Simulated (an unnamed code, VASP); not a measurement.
# Two plane-wave programs on B

Contents of INCAR:

```
  PREC = Accurate
  ENCUT = 520
  EDIFF = 1E-6
  ISMEAR = 0
  SIGMA = 0.1
  LREAL = False
  LASPH = True
  NELM = 80
  ALGO = Normal
  ISIF = 2
  LWAVE = False
  LCHARG = False
  NBANDS = 30
```

The input KPOINTS:

```
regular mesh
0
Gamma
  6 6 6
```

Contents of POSCAR:

```
B
1.0
    2.4491963900      1.4140442000      4.1747204400
   -2.4491963900      1.4140442000      4.1747204400
    0.0000000000     -2.8280883900      4.1747204400
B
12
Direct
    0.0099700400      0.6542851200      0.0099700400
    0.0099700400      0.0099700400      0.6542851200
    0.6542851200      0.0099700400      0.0099700400
    0.3457148800      0.9900299600      0.9900299600
    0.9900299600      0.3457148800      0.9900299600
    0.9900299600      0.9900299600      0.3457148800
    0.2205655700      0.6316348300      0.2205655700
    0.2205655700      0.2205655700      0.6316348300
    0.6316348300      0.2205655700      0.2205655700
    0.3683651700      0.7794344300      0.7794344300
    0.7794344300      0.3683651700      0.7794344300
    0.7794344300      0.7794344300      0.3683651700
```

Input for the unnamed code:

```yaml
crystal:
  lattice:
    - [2.44919639, 1.4140442, 4.17472044]
    - [-2.44919639, 1.4140442, 4.17472044]
    - [0.0, -2.82808839, 4.17472044]
  atoms:
    - { symbol: B, position: [0.00997004, 0.65428512, 0.00997004] }
    - { symbol: B, position: [0.00997004, 0.00997004, 0.65428512] }
    - { symbol: B, position: [0.65428512, 0.00997004, 0.00997004] }
    - { symbol: B, position: [0.34571488, 0.99002996, 0.99002996] }
    - { symbol: B, position: [0.99002996, 0.34571488, 0.99002996] }
    - { symbol: B, position: [0.99002996, 0.99002996, 0.34571488] }
    - { symbol: B, position: [0.22056557, 0.63163483, 0.22056557] }
    - { symbol: B, position: [0.22056557, 0.22056557, 0.63163483] }
    - { symbol: B, position: [0.63163483, 0.22056557, 0.22056557] }
    - { symbol: B, position: [0.36836517, 0.77943443, 0.77943443] }
    - { symbol: B, position: [0.77943443, 0.36836517, 0.77943443] }
    - { symbol: B, position: [0.77943443, 0.77943443, 0.36836517] }
basis:
  ecutwfc: 600.0
kpoints:
  mp_grid: { grid: [6, 6, 6] }
hamiltonian:
  xc: lda
  pseudopotentials: { kind: paw, paw: { folder: soft_1 } }
scf:
  occupations: { method: gaussian, width: 0.1 }
output:
  forces: true
  stress: true
  eigenvalues: true
```

Alike in both runs: task single point; functional LDA; k mesh 6 × 6 × 6; occupations gaussian, width 0.1 eV; no spin polarisation.

|  | VASP | unnamed code |
| --- | --- | --- |
| version | VASP 6.6.1 | unnamed code |
| potentials or method | VASP PAW LDA potentials, release 64 (B), cutoff 520 eV | scalar-relativistic, plane waves, PAW |
| valence electrons in the cell | 36 | 36 |

The unnamed code gave:

* gap on the k mesh at the Fermi level (eV): 1.51
* least direct gap on the mesh (eV): 1.86
* pressure (GPa): -7.5
* rms of the force components (eV/Å): 0.089

Question: What did VASP give for the same quantities?

Answer: gap on the k mesh at the Fermi level (eV): 1.51; least direct gap on the mesh (eV): 1.86; pressure (GPa): -7.2; rms of the force components (eV/Å): 0.080.

LDA's correlation is that of Perdew and Zunger in VASP and of Perdew and Wang (1992) in the unnamed code. Atom by atom the forces differ by 0.009 eV/Å (rms over components).

Run times:

|  | unnamed code | VASP |
| --- | --- | --- |
| wall time | 5.6 s | not given |
| run on | 8 threads | 1 core |
| processor | Intel Xeon Platinum 8259CL (Skylake/Cascade Lake) | Intel Xeon Platinum 8175M (Skylake/Cascade Lake) |
| launch command | `dft run input.yaml --threads 8 --pin off --max-ram 22528MiB --backend cpu --events-out ev --progress --plain --runs-dir out` | `mpirun -np 1 vasp_std > vasp.out` |

Each run was timed once on a shared host, so it is rough. A run may also have computed things that aren't shown. The unnamed code was a development build. These times show the scale of the cost.
